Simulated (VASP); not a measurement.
**MnSi: single point with PBEsol**

MnSi:

```
Mn Si
1.0
     4.33242    0.00000    0.00000
     0.00000    4.33242    0.00000
     0.00000    0.00000    4.33242
Mn Si
4 4
Direct
  0.13958 0.13958 0.13958
  0.36042 0.86042 0.63958
  0.63958 0.36042 0.86042
  0.86042 0.63958 0.36042
  0.84632 0.84632 0.84632
  0.65368 0.15368 0.34632
  0.34632 0.65368 0.15368
  0.15368 0.34632 0.65368
```

| Quantity | Value |
| --- | --- |
| Program | VASP 6.6.1 |
| Task | single point |
| Functional | PBEsol |
| Potentials or basis | VASP PAW PBE potentials, release 64 (Mn_pv, Si) |
| Cutoff | 520 eV |
| k mesh | 8 × 8 × 8 |
| Occupations | gaussian, width 0.1 eV |
| Spin | collinear spin, ferromagnetic start |
| Starting moments | [1.0, 1.0, 1.0, 1.0, 0.0, 0.0, 0.0, 0.0] μB |

* Pressure: 25.5 GPa
* Largest force: 0.021 eV/Å
* Net moment: 2.57 μB per cell
* Site moments: Mn +0.67; Si -0.03 μB
* Valence electrons inside the program's atomic spheres: Mn 12.31; Si 1.74

Forces in eV/Å, atoms in the order of the input:
```
Mn   0.012  0.012  0.012
Mn  -0.012 -0.012  0.012
Mn   0.012 -0.012 -0.012
Mn  -0.012  0.012 -0.012
Si   0.000  0.000  0.000
Si   0.000  0.000  0.000
Si   0.000  0.000  0.000
Si   0.000  0.000  0.000
```

Levels at points of the mesh, in eV from the Fermi level:
Spin up:
| k point | band 32 | band 33 | band 34 | band 35 | band 36 | band 37 | band 38 | band 39 |
| --- | --- | --- | --- | --- | --- | --- | --- | --- |
| (0.00, 0.00, 0.00) | -0.08 | -0.08 | -0.08 | 0.05 | 0.05 | 1.24 | 1.24 | 1.24 |
| (0.50, 0.00, 0.00) | -1.22 | -0.33 | -0.33 | 0.24 | 0.24 | 0.60 | 0.60 | 2.38 |
| (0.50, 0.50, 0.00) | -1.25 | -0.91 | -0.91 | -0.30 | -0.30 | 1.15 | 1.15 | 1.84 |
| (0.50, 0.50, 0.50) | -0.77 | -0.48 | -0.48 | -0.48 | -0.48 | 0.96 | 0.96 | 0.96 |
Spin down:
| k point | band 28 | band 29 | band 30 | band 31 | band 32 | band 33 | band 34 | band 35 | band 36 | band 37 |
| --- | --- | --- | --- | --- | --- | --- | --- | --- | --- | --- |
| (0.00, 0.00, 0.00) | -2.28 | -1.68 | -1.68 | -1.68 | 0.55 | 0.55 | 0.55 | 0.86 | 0.86 | 1.73 |
| (0.50, 0.00, 0.00) | -2.22 | -1.47 | -1.47 | -0.69 | -0.69 | 0.42 | 0.42 | 0.89 | 0.89 | 1.08 |
| (0.50, 0.50, 0.00) | -1.33 | -0.86 | -0.86 | -0.77 | -0.77 | -0.44 | -0.44 | 0.44 | 0.44 | 1.60 |
| (0.50, 0.50, 0.50) | -2.34 | -0.14 | -0.14 | -0.14 | -0.14 | 0.07 | 0.07 | 0.07 | 0.07 | 1.40 |

It took 6.3 min on 1 thread of Intel Xeon 8481C (shared host), peak memory 0.37 GiB.

Caveat: the cell stands under pressure; the PAW data sets were made with another functional, which shifts forces and pressure a little.
